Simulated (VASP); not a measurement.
# TaN (P6/mmm) in VASP: notebook, part 3 of 3

VASP 6.6.1. Earlier steps stand in the parts before.

### 4 Single point, PBEsol+D3(BJ)

This run uses another cell than the first one, of 11.18 Å³/atom.

INCAR

```
SYSTEM = TaN
  PREC = Accurate
  ENCUT = 600
  EDIFF = 1E-6
  ISMEAR = 1
  SIGMA = 0.15
  LREAL = .FALSE.
  LASPH = .TRUE.
  NELM = 120
  ALGO = Normal
  ISIF = 2
  LWAVE = .FALSE.
  LCHARG = .TRUE.
  GGA = PS
  IVDW = 12
  LELF = .TRUE.
  LVHAR = .TRUE.
  NBANDS = 33
  GGA_COMPAT = .FALSE.
```

KPOINTS

```
regular mesh
0
G
  5 5 7
  0 0 0
```

POSCAR

```
TaN
1.0
    5.1789148719      0.0000000000      0.0000000000
   -2.5894574360      4.4850718431      0.0000000000
    0.0000000000      0.0000000000      2.8887062884
Ta N
3 3
Direct
    0.0000000000      0.0000000000      0.0000000000
    0.3333333333      0.6666666667      0.5000000000
    0.6666666667      0.3333333333      0.5000000000
    0.5000000000      0.0000000000      0.0000000000
    0.5000000000      0.5000000000      0.0000000000
    0.0000000000      0.5000000000      0.0000000000
```

Potentials or basis: VASP PAW PBE potentials, release 64 (Ta_pv, N).

The run is started by

```console
$ cat potpaw_PBE.64/Ta_pv/POTCAR potpaw_PBE.64/N/POTCAR > POTCAR
$ mpirun -np 1 vasp_std > vasp.out
```

OUTCAR:

```text
SYSTEM = TaN
   PREC = Accurate
   ENCUT = 600
   EDIFF = 1E-6
   ISMEAR = 1
   LREAL = .FALSE.
   LASPH = .TRUE.
   NELM = 120
   ISIF = 2
   GGA = PS
   IVDW = 12
 IVDW          = 12

 ion  position               nearest neighbor table
   1  0.000  0.000  0.000-   5 2.59   5 2.59   4 2.59   4 2.59   6 2.59   6 2.59   3 3.32   3 3.32
                             2 3.32   2 3.32   2 3.32   3 3.32   2 3.32   3 3.32   2 3.32   3 3.32
   2  0.333  0.667  0.500-   6 2.08   6 2.08   4 2.08   4 2.08   5 2.08   5 2.08   3 2.99   3 2.99
                             3 2.99   1 3.32   1 3.32   1 3.32   1 3.32   1 3.32   1 3.32
   3  0.667  0.333  0.500-   6 2.08   6 2.08   4 2.08   4 2.08   5 2.08   5 2.08   2 2.99   2 2.99
                             2 2.99   1 3.32   1 3.32   1 3.32   1 3.32   1 3.32   1 3.32
   4  0.500  0.000  0.000-   2 2.08   3 2.08   2 2.08   3 2.08   1 2.59   1 2.59
   5  0.500  0.500  0.000-   2 2.08   3 2.08   2 2.08   3 2.08   1 2.59   1 2.59
   6  0.000  0.500  0.000-   2 2.08   3 2.08   2 2.08   3 2.08   1 2.59   1 2.59

  LATTYP: Found a hexagonal cell.
 ALAT       =     5.1789148719
 C/A-ratio  =     0.5577821532

  Lattice vectors:

 A1 = (   5.1789148719,   0.0000000000,   0.0000000000)
 A2 = (  -2.5894574360,   4.4850718431,   0.0000000000)
[... 186 lines left out ...]

 k-point     1 :       0.0000    0.0000    0.0000
  band No.  band energies     occupation
      1     -27.9760      2.00000
      2     -27.9760      2.00000
      3     -27.5654      2.00000
      4     -27.5654      2.00000
      5     -27.3294      2.00000
      6     -27.2039      2.00000
[... 709 lines left out ...]
     32      12.2812      0.00000
     33      14.0795      0.00000

------------------------ aborting loop because EDIFF is reached ----------------------------------------

 Edisp (eV)   -2.65435

 E8    (eV) :    -1.8430

  FORCE on cell =-STRESS in cart. coord.  units (eV):
  Direction    XX          YY          ZZ          XY          YZ          ZX
  --------------------------------------------------------------------------------------
  -------------------------------------------------------------------------------------
  Total      -0.22365    -0.22365    -0.07658     0.00000    -0.00000     0.00000
  in kB      -5.34035    -5.34035    -1.82867     0.00000    -0.00000     0.00000
  external pressure =       -4.17 kB  Pullay stress =        0.00 kB

 VOLUME and BASIS-vectors are now :
 -----------------------------------------------------------------------------
  energy-cutoff  :      600.00
  volume of cell :       67.10
      direct lattice vectors                 reciprocal lattice vectors
     5.178914872  0.000000000  0.000000000     0.193090642  0.111480934  0.000000000
    -2.589457436  4.485071843  0.000000000     0.000000000  0.222961869  0.000000000
     0.000000000  0.000000000  2.888706288     0.000000000  0.000000000  0.346175727

 POSITION                                       TOTAL-FORCE (eV/Angst)
 -----------------------------------------------------------------------------------
      0.00000      0.00000      0.00000         0.000000      0.000000      0.000000
     -0.00000      2.99005      1.44435        -0.000000      0.000000      0.000000
      2.58946      1.49502      1.44435         0.000000      0.000000     -0.000000
      2.58946      0.00000      0.00000         0.000000      0.000000      0.000000
      1.29473      2.24254      0.00000         0.000000      0.000000      0.000000
     -1.29473      2.24254      0.00000         0.000000      0.000000      0.000000
 -----------------------------------------------------------------------------------
    total drift:                                0.000000      0.000000     -0.000000

  FREE ENERGIE OF THE ION-ELECTRON SYSTEM (eV)
  ---------------------------------------------------
  free  energy   TOTEN  =       -71.3653516194 eV

  energy  without entropy=      -71.3628832720  energy(sigma->0) =      -71.36452884
```

OSZICAR:

```text
N       E                     dE             d eps       ncg     rms          rms(c)
DAV:   1     0.475536746505E+03    0.47554E+03   -0.28254E+04  1320   0.170E+03
DAV:   2    -0.461009650883E+02   -0.52164E+03   -0.49826E+03  1519   0.484E+02
DAV:   3    -0.779153590341E+02   -0.31814E+02   -0.31238E+02  1616   0.117E+02
DAV:   4    -0.786136775133E+02   -0.69832E+00   -0.68909E+00  1703   0.166E+01
DAV:   5    -0.786285639687E+02   -0.14886E-01   -0.14866E-01  1615   0.196E+00    0.476E+01
DAV:   6    -0.692766845623E+02    0.93519E+01   -0.43044E+01  1718   0.380E+01    0.206E+01
DAV:   7    -0.689096621045E+02    0.36702E+00   -0.35979E+00  1701   0.141E+01    0.117E+01
DAV:   8    -0.687462539319E+02    0.16341E+00   -0.68546E-01  1604   0.518E+00    0.386E+00
DAV:   9    -0.687129855653E+02    0.33268E-01   -0.86694E-02  1677   0.278E+00    0.467E-01
DAV:  10    -0.687115717594E+02    0.14138E-02   -0.20821E-02  1692   0.803E-01    0.221E-01
DAV:  11    -0.687110323256E+02    0.53943E-03   -0.40549E-03  1669   0.409E-01    0.571E-02
DAV:  12    -0.687110055469E+02    0.26779E-04   -0.25852E-04  1670   0.105E-01    0.210E-02
DAV:  13    -0.687110044404E+02    0.11065E-05   -0.11159E-05  1636   0.246E-02    0.514E-03
DAV:  14    -0.687110046164E+02   -0.17598E-06   -0.12857E-06  1030   0.668E-03
   1 F= -.71365352E+02 E0= -.71364529E+02  d E =-.246835E-02
```

stdout:

```text
POSCAR found type information on POSCAR TaN
 POSCAR found :  2 types and       6 ions
 scaLAPACK will be used
 -----------------------------------------------------------------------------
|                                                                             |
|                                                                             |
|     You enforced a specific xc type in the INCAR file but a different       |
|     I HOPE YOU KNOW WHAT YOU ARE DOING!                                     |
|                                                                             |
 -----------------------------------------------------------------------------

 LDA part: xc-table for (Slater+PW92), standard interpolation
 POSCAR, INCAR and KPOINTS ok, starting setup
 FFT: planning ... GRIDC
 FFT: planning ... GRID_SOFT
 FFT: planning ... GRID
 WAVECAR not read
 entering main loop
```

It took 64 s on 1 thread of Intel Xeon 8481C, shared host; peak memory 0.22 GiB.

Results:

- Free energy: -71.3654 eV
- Pressure: -0.4 GPa
- Band gap on the k mesh: zero (bands 24 and 25 overlap by 2.10 eV)
- Dispersion energy per atom: -0.442 eV

Levels at points of the mesh, in eV from the Fermi level:
| k point | band 22 | band 23 | band 24 | band 25 | band 26 | band 27 |
| --- | --- | --- | --- | --- | --- | --- |
| (0.00, 0.00, 0.00) | -2.80 | -2.40 | -1.55 | -1.55 | 0.60 | 0.60 |

Caveat: three body term missing; the PAW data sets were made with another functional, which shifts forces and pressure a little; spin-orbit coupling is left out, which moves the levels of the heavy elements.

### 5 Single point, PBEsol+D3(BJ)

INCAR

```
PREC = Accurate
ENCUT = 600
EDIFF = 1E-6
ISMEAR = 1
SIGMA = 0.15
LREAL = False
LASPH = True
NELM = 120
ALGO = Normal
ISIF = 2
LWAVE = False
LCHARG = False
GGA = PS
IVDW = 12
NBANDS = 33
GGA_COMPAT = False
```

KPOINTS

```
Automatic mesh
0
Gamma
  5 5 7
```

POSCAR: that of step 4 with these lines changed.

```diff
@@ -2,5 +2,5 @@
 1.0
-    5.1789148719      0.0000000000      0.0000000000
-   -2.5894574360      4.4850718431      0.0000000000
-    0.0000000000      0.0000000000      2.8887062884
+    5.1910000000      0.0000000000      0.0000000000
+   -2.5955000000      4.4955378700      0.0000000000
+    0.0000000000      0.0000000000      2.9080000000
 Ta N
```

The run is started by

```console
$ cat potpaw_PBE.64/Ta_pv/POTCAR potpaw_PBE.64/N/POTCAR > POTCAR
$ mpirun -np 1 vasp_std > vasp.out
```

Run time: 66 s. Hardware: 1 thread of Intel Xeon 8481C, shared host; peak memory 0.22 GiB.

The run converged. Its results:

```yaml
Free_energy: -71.3529 eV
Pressure: -4.5 GPa
Band_gap_on_the_k_mesh: zero (bands 24 and 25 overlap by 2.05 eV)
Dispersion_energy_per_atom: -0.437 eV
```

Stress tensor (GPa, compression positive):
```
-3.47  0.00  0.00
 0.00 -3.47  0.00
 0.00  0.00 -6.53
```

Levels at points of the mesh, in eV from the Fermi level:
| k point | band 22 | band 23 | band 24 | band 25 | band 26 | band 27 |
| --- | --- | --- | --- | --- | --- | --- |
| (0.00, 0.00, 0.00) | -2.74 | -2.34 | -1.51 | -1.51 | 0.56 | 0.56 |

Caveat: three body term missing; the cell stands under tension; the PAW data sets were made with another functional, which shifts forces and pressure a little; spin-orbit coupling is left out, which moves the levels of the heavy elements.

### 6 The runs side by side

| cell | gap on the mesh (eV) | pressure (GPa) |
| --- | --- | --- |
| a = 5.191, b = 5.191, c = 2.908 Å, angles 90.0, 90.0, 120.0°, 6 atoms | none | -4.5 |
| a = 5.138, b = 5.138, c = 2.881 Å, angles 90.0, 90.0, 120.0°, 6 atoms | none | 5.6 |
| a = 5.179, b = 5.179, c = 2.889 Å, angles 90.0, 90.0, 120.0°, 6 atoms | none | -0.4 |

Alike in all rows: task single point; level PBEsol+D3(BJ); potentials or basis VASP PAW PBE potentials, release 64 (Ta_pv, N); no spin polarisation; k mesh 5 × 5 × 7; cutoff (eV) 600; smearing methfessel-paxton 0.15 eV.

Caveats: three body term missing; the PAW data sets were made with another functional, which shifts forces and pressure a little; spin-orbit coupling is left out, which moves the levels of the heavy elements; the cell stands under tension (at least some runs); the cell stands under pressure (at least some runs).

Total energies depend on the potentials used, so only differences within one code and one set of settings carry meaning.
